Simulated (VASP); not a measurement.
SnGeH, 3 atoms in the cell. The cell holds a slab with vacuum, 3 atoms: a = 4.338 Å, b = 4.338 Å, c = 18.177 Å, α = 90.00°, β = 90.00°, γ = 120.00°. 

```yaml
Program: VASP 6.6.1
Task: single point
Functional: PBE
Dispersion: D3(BJ)
Potentials_or_basis: VASP PAW PBE potentials, release 64 (Ge_d, Sn_d, H)
Cutoff: 410 eV
k_mesh: 6 × 6 × 1
Occupations: gaussian, width 0.05 eV
Spin: collinear spin
Starting_moments: "[0.0, 0.0, 1.0] μB"
Dipole_correction: yes
Further_INCAR_settings: ALGO = Normal; EDIFF = 1e-06; NBANDS = 26; NELMDL = -8
```

Potentials or basis: VASP PAW PBE potentials, release 64 (Ge_d, Sn_d, H).

The run is started by

```console
$ cat potpaw_PBE.64/Ge_d/POTCAR potpaw_PBE.64/Sn_d/POTCAR potpaw_PBE.64/H/POTCAR > POTCAR
$ mpirun -np 1 vasp_std > vasp.out
```

Hardware: 1 thread of Oxide Virtual Turin-like Processor, with other jobs on the host.

How long does it take, and how much memory?

Run time: 3.1 min on 1 thread of Oxide Virtual Turin-like Processor, on a shared host, peak memory 0.46 GiB. Counts: scf iterations 28, k points 20.
